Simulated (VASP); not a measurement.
# Pt (P6_3/mmc) in VASP: further runs

The runs below take Pt through single point, with LDA.

Program: VASP 6.6.1. These are calculated values, not measurements. Logs are shortened: lines on timing, memory, paths and dates and some standing lists are left out, and cuts for length are marked.

**1. The cell of the first run**

It takes space group P6_3/mmc (No. 194, hexagonal). Conventional cell: a = 2.797 Å, b = 2.797 Å, c = 4.855 Å, α = 90.00°, β = 90.00°, γ = 120.00°. Within 3.7 Å of Pt (site symmetry -6m2) lie 12 Pt at 2.80 to 2.92 Å.

This isn't the form of Pt at room conditions, which is fcc.

**2. Single point, LDA**

Input file INCAR:

```
PREC     = Accurate       # precision mode
ENCUT    = 500            # plane-wave cutoff, eV
EDIFF    = 1E-6           # SCF threshold, eV
ISMEAR   = 1              # smearing method
SIGMA    = 0.05           # smearing width, eV
LREAL    = F              # projectors in reciprocal space
LASPH    = T              # aspherical terms in the spheres
NELM     = 120            # most SCF steps
ALGO     = Normal         # electronic algorithm
ISIF     = 2              # what is computed and relaxed
LWAVE    = F              # write WAVECAR
LCHARG   = F              # write CHGCAR
NBANDS   = 17             # bands
GGA_COMPAT= F
```

Input file KPOINTS:

```
regular mesh
0
Gamma
  12 12 6
```

Input file POSCAR:

```
Pt
1.0
    2.7969943337      0.0000000000      0.0000000000
   -1.3984971669      2.4222681388      0.0000000000
    0.0000000000      0.0000000000      4.8551956265
Pt
2
Direct
    0.6666666667      0.3333333333      0.7500000000
    0.3333333333      0.6666666667      0.2500000000
```

Potentials or basis: VASP PAW LDA potentials, release 64 (Pt).

Started as:

```bash
cat potpaw_LDA.64/Pt/POTCAR > POTCAR
mpirun -np 1 vasp_std > vasp.out
```

OUTCAR:

```text
PREC = Accurate
   ENCUT = 500
   EDIFF = 1E-6
   ISMEAR = 1
   LREAL = F
   LASPH = T
   NELM = 120
   ISIF = 2

 ion  position               nearest neighbor table
   1  0.667  0.333  0.750-   2 2.92   2 2.92   2 2.92   2 2.92   2 2.92   2 2.92
   2  0.333  0.667  0.250-   1 2.92   1 2.92   1 2.92   1 2.92   1 2.92   1 2.92

  LATTYP: Found a hexagonal cell.
 ALAT       =     2.7969943337
 C/A-ratio  =     1.7358618028

  Lattice vectors:

 A1 = (   2.7969943337,   0.0000000000,   0.0000000000)
 A2 = (  -1.3984971669,   2.4222681388,   0.0000000000)
 A3 = (   0.0000000000,   0.0000000000,   4.8551956265)

Analysis of symmetry for initial positions (statically):
=====================================================================
 Subroutine PRICEL returns:
 Original cell was already a primitive cell.

 Routine SETGRP: Setting up the symmetry group for a
 hexagonal supercell.

 Subroutine GETGRP returns: Found 24 space group operations
 (whereof 12 operations were pure point group operations)
 out of a pool of 24 trial point group operations.

The static configuration has the point symmetry D_3d.
 The point group associated with its full space group is D_6h.

Analysis of symmetry for dynamics (positions and initial velocities):
=====================================================================
 Subroutine PRICEL returns:
 Original cell was already a primitive cell.

 Routine SETGRP: Setting up the symmetry group for a
 hexagonal supercell.

 Subroutine GETGRP returns: Found 24 space group operations
 (whereof 12 operations were pure point group operations)
 out of a pool of 24 trial point group operations.

The dynamic configuration has the point symmetry D_3d.
 The point group associated with its full space group is D_6h.

 Subroutine INISYM returns: Found 24 space group operations
 (whereof 12 operations are pure point group operations),
 and found     1 'primitive' translations

----------------------------------------------------------------------------------------

                                     Primitive cell

  volume of cell :      32.8943

  direct lattice vectors                    reciprocal lattice vectors
     2.796994334  0.000000000  0.000000000     0.357526645  0.206418105  0.000000000
[... 80 lines left out ...]
   ISPIN  =      1    spin polarized calculation?
   LNONCOLLINEAR =      F non collinear calculations
   LSORBIT =      F    spin-orbit coupling
   LASPH  =      T    aspherical Exc in radial PAW
   ENCUT  =  500.0 eV  36.75 Ry    6.06 a.u.   5.10  5.10  8.85*2*pi/ulx,y,z
   NELM   =    120;   NELMIN=  2; NELMDL= -5     # of ELM steps
   EDIFF  = 0.1E-05   stopping-criterion for ELM
   LREAL  =      F    real-space projection
   EDIFFG = 0.1E-04   stopping-criterion for IOM
   NSW    =      0    number of steps for IOM
   IBRION =     -1    ionic relax: 0-MD 1-quasi-New 2-CG
   NFREE  =      0    steps in history (QN), initial steepest desc. (CG)
   ISIF   =      2    stress and relaxation
   ISYM   =      2    0-nonsym 1-usesym 2-fastsym
   POTIM  = 0.5000    time-step for ionic-motion
   TEBEG  =    0.0;   TEEND  =   0.0 temperature during run
   PSTRESS=    0.0 pullay stress
   NELECT =      20.0000    total number of electrons
   NUPDOWN=      -1.0000    fix difference up-down
   EMIN   =  10.00;   EMAX   =-10.00  energy-range for DOS
   EFERMI =   0.00;   METHOD = LEGACY
   ISMEAR =     1;   SIGMA  =   0.05  broadening in eV -4-tet -1-fermi 0-gaus
   EFERMI_NEDOS =   21; number of points for ismear=-14 and -15
   IALGO  =     38    algorithm
   IMIX   =      4    mixing-type and parameters
     AMIX     =   0.40;   BMIX     =  1.00
     AMIX_MAG =   1.60;   BMIX_MAG =  1.00
  volume/ion in A,a.u.               =      16.45       110.99
  Fermi-wavevector in a.u.,A,eV,Ry     =   1.386898  2.620858 26.170632  1.923487
  Thomas-Fermi vector in A             =   2.511171
   LORBIT       =      0    0 simple, 1 ext, 2 COOP (PROOUT), +10 PAW based schemes
   GGA     = CA    functional components
   LHFCALC =     F    Hartree Fock is set to
   AEXX    =    0.0000 exact exchange contribution
   IVDW    =     0    specifies the selected vdW correction
   LEPSILON=     F    determine dielectric tensor
   LRPA    =     F    only Hartree local field effects (RPA)
 non-spin polarized calculation
 Methfessel and Paxton  Order N= 1 SIGMA  =   0.05
  energy-cutoff  :      500.00
  volume of cell :       32.89
 maximum number of plane-waves:       848
   NGX = 11   NGY = 11   NGZ = 17

 number of electron      20.0000001 magnetization

 Free energy of the ion-electron system (eV)
  ---------------------------------------------------
  ext. energy  EPLUGINS =         0.00000000
  ---------------------------------------------------
  free energy    TOTEN  =       -14.62872651 eV

  energy without entropy =      -14.62824811  energy(sigma->0) =      -14.62856704

 E-fermi :   9.4866     XC(G=0): -13.1844

 val. band max:        9.4721169429   @ k =   0.2500   0.2500   0.0000
 cond. band min:       9.4871862554   @ k =   0.2500   0.0000   0.0000
 fundamental gap:      0.0150693125
 Fermi energy:         9.4866186362

 k-point     1 :       0.0000    0.0000    0.0000
  band No.  band energies     occupation
      1       0.2112      2.00000
      2       2.8038      2.00000
      3       5.7877      2.00000
      4       6.2845      2.00000
      5       6.2845      2.00000
      6       6.6240      2.00000
[... 457 lines left out ...]
      4       5.4806      2.00000
      5       6.4459      2.00000
      6       6.9716      2.00000
[... 9 lines left out ...]
     16      23.6405      0.00000
     17      25.0727      0.00000

 [... further k-points ...]

------------------------ aborting loop because EDIFF is reached ----------------------------------------

  FORCE on cell =-STRESS in cart. coord.  units (eV):
  Direction    XX          YY          ZZ          XY          YZ          ZX
  --------------------------------------------------------------------------------------
  -------------------------------------------------------------------------------------
  Total       -4.7957978     -4.7957978     -4.4595627      0.0000000      0.0000000      0.0000000
  in kB     -233.5882051   -233.5882034   -217.2112534      0.0000000      0.0000000      0.0000000
  external PRESSURE =    -228.1292206 kB  Pullay stress =       0.0000000 kB

 VOLUME and BASIS-vectors are now :
 -----------------------------------------------------------------------------
  energy-cutoff  :      500.00
  volume of cell :       32.89
      direct lattice vectors                 reciprocal lattice vectors
     2.796994334  0.000000000  0.000000000     0.357526645  0.206418105  0.000000000
    -1.398497167  2.422268139  0.000000000     0.000000000  0.412836211  0.000000000
     0.000000000  0.000000000  4.855195626     0.000000000  0.000000000  0.205964924

 POSITION                                       TOTAL-FORCE (eV/Angst)
 -----------------------------------------------------------------------------------
      1.39850      0.80742      3.64140        -0.000000      0.000000      0.000000
     -0.00000      1.61485      1.21380         0.000000     -0.000000      0.000000
 -----------------------------------------------------------------------------------
    total drift:                               -0.000000      0.000000     -0.000000

  FREE ENERGIE OF THE ION-ELECTRON SYSTEM (eV)
  ---------------------------------------------------
  free  energy   TOTEN  =       -14.6287265093 eV

  energy  without entropy=      -14.6282481114  energy(sigma->0) =      -14.62856704
```

OSZICAR:

```text
N       E                     dE             d eps       ncg     rms          rms(c)
DAV:   1     0.958708453974E+02    0.95871E+02   -0.10119E+04  2592   0.109E+03
DAV:   2    -0.136318478886E+02   -0.10950E+03   -0.10387E+03  2803   0.237E+02
DAV:   3    -0.155229892437E+02   -0.18911E+01   -0.18344E+01  3161   0.305E+01
DAV:   4    -0.155333103758E+02   -0.10321E-01   -0.10319E-01  3051   0.235E+00
DAV:   5    -0.155334080661E+02   -0.97690E-04   -0.97690E-04  3220   0.241E-01    0.147E+01
DAV:   6    -0.146973739020E+02    0.83603E+00   -0.14367E+00  2682   0.104E+01    0.749E+00
DAV:   7    -0.146364934976E+02    0.60880E-01   -0.14692E-01  3119   0.326E+00    0.307E+00
DAV:   8    -0.146291813024E+02    0.73122E-02   -0.18489E-02  2786   0.113E+00    0.745E-01
DAV:   9    -0.146287194848E+02    0.46182E-03   -0.68286E-04  2957   0.228E-01    0.169E-02
DAV:  10    -0.146287262169E+02   -0.67322E-05   -0.98615E-06  3212   0.202E-02    0.815E-03
DAV:  11    -0.146287265093E+02   -0.29238E-06   -0.87527E-07  1569   0.769E-03
   1 F= -.14628727E+02 E0= -.14628567E+02  d E =-.478398E-03
```

stdout:

```text
POSCAR found type information on POSCAR Pt
 POSCAR found :  1 types and       2 ions
 scaLAPACK will be used
 LDA part: xc-table for (Slater(with rela. corr.)+CA(PZ))
 , standard interpolation
 POSCAR, INCAR and KPOINTS ok, starting setup
 FFT: planning ... GRIDC
 FFT: planning ... GRID_SOFT
 FFT: planning ... GRID
 WAVECAR not read
 entering main loop
```

Wall time 30 s (1 thread of Intel Xeon 8481C, shared host); peak memory 0.15 GiB.

Results:

```
Free energy            : -14.6287 eV
Pressure               : -22.8 GPa
Band gap on the k mesh : zero (bands 10 and 11 overlap by 1.18 eV)
```

Stress tensor (GPa, compression positive):
```
-23.36   0.00   0.00
  0.00 -23.36   0.00
  0.00   0.00 -21.72
```

Levels at points of the mesh, in eV from the Fermi level:
```tsv
k point	band 8	band 9	band 10	band 11	band 12	band 13
(0.00, 0.00, 0.00)	-1.66	-1.66	-0.53	-0.18	-0.18	4.42
(0.50, 0.00, 0.00)	0.03	0.28	0.47	2.21	3.61	7.05
(0.00, 0.00, 0.50)	-3.19	-0.72	-0.72	-0.72	-0.72	11.63
(0.50, 0.00, 0.50)	-0.76	0.39	0.39	1.73	1.73	6.16
```

Caveat: the cell stands under tension; spin-orbit coupling is left out, which moves the levels of the heavy elements.

(Part 1 of 3 ends here.)

The gap in the log of VASP goes by the Fermi energy; the results here count the filled bands.